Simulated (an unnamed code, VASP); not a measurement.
## Cd: VASP beside the unnamed code

INCAR

```
PREC = Accurate
ENCUT = 520
EDIFF = 1E-6
ISMEAR = -1
SIGMA = 0.1
LREAL = F
LASPH = T
NELM = 100
ALGO = Normal
ISIF = 2
LWAVE = F
LCHARG = T
LELF = T
LVHAR = T
NBANDS = 19
```

The input KPOINTS:

```
regular mesh
0
Gamma
  5 5 2
```

POSCAR

```
Cd
1.0
    2.8818641727      0.0000000000      0.0000000000
   -1.4409320863      2.4957675838      0.0000000000
    0.0000000000      0.0000000000      5.6383707528
Cd
2
Direct
    0.3333333333      0.6666666667      0.2500000000
    0.6666666667      0.3333333333      0.7500000000
```

Input for the unnamed code:

```yaml
crystal:
  lattice:
    - [2.8818641727, 0.0, 0.0]
    - [-1.4409320863, 2.4957675838, 0.0]
    - [0.0, 0.0, 5.6383707528]
  atoms:
    - { symbol: Cd, position: [0.3333333333, 0.6666666667, 0.25] }
    - { symbol: Cd, position: [0.6666666667, 0.3333333333, 0.75] }
hamiltonian:
  xc: lda
  pseudopotentials:
    kind: paw
    paw:
      Cd: "pseudopotentials/Cd.paw"
basis:
  ecutwfc: 420
  fft_grid_basis: typed
kpoints:
  mp_grid: { grid: [5, 5, 2], shift: [0, 0, 0] }
magnetization:
  spin_polarized: false
scf:
  occupations: { method: fermi_dirac, width: 0.1 }
  lower_state_search: "off"
output:
  stress: true
  write_density: true
  write_potential: true
  elf: true
  volumetric_format: npy
```

Alike in both runs: task single point; functional LDA; k mesh 5 × 5 × 2; occupations fermi-dirac, width 0.1 eV; no spin polarisation.

```csv
,VASP,unnamed code
version,VASP 6.6.1,unnamed code
potentials or method,"VASP PAW LDA potentials, release 64 (Cd), cutoff 520 eV","plane waves (420 eV) with PAW, scalar-relativistic"
valence electrons in the cell,24,40
```

```csv
,VASP,unnamed code,unnamed code less VASP
pressure (GPa),1.9,1.2,-0.72
"traceless stress, the component that is largest in VASP (GPa)",-0.24,0.34,+0.574
```

LDA's correlation is that of Perdew and Zunger in VASP and of Perdew and Wang (1992) in the unnamed code. VASP's potentials hold 24 valence electrons a cell and the unnamed code's 40, so a difference there can come from the potentials and not from the codes.

The k mesh is coarse, so the values compare programs but aren't converged.

Time and hardware:

|  | VASP | unnamed code |
| --- | --- | --- |
| wall time | not given | 0.75 s |
| run on | 1 core | 2 threads |
| processor | Intel Xeon Platinum 8259CL (Skylake/Cascade Lake) | Intel Xeon Platinum 8375C (Ice Lake) |
| launch command | `mpirun -np 1 vasp_std > vasp.out` | `dft run input.yaml --threads 2 --pin off --max-ram 5120MiB --backend cpu --events-out ev --progress --plain --runs-dir out` |

Each time is that of a single run on a shared host, so it is rough. A time includes anything else that the run computed. The unnamed code was a development build. These times show the scale of the cost.
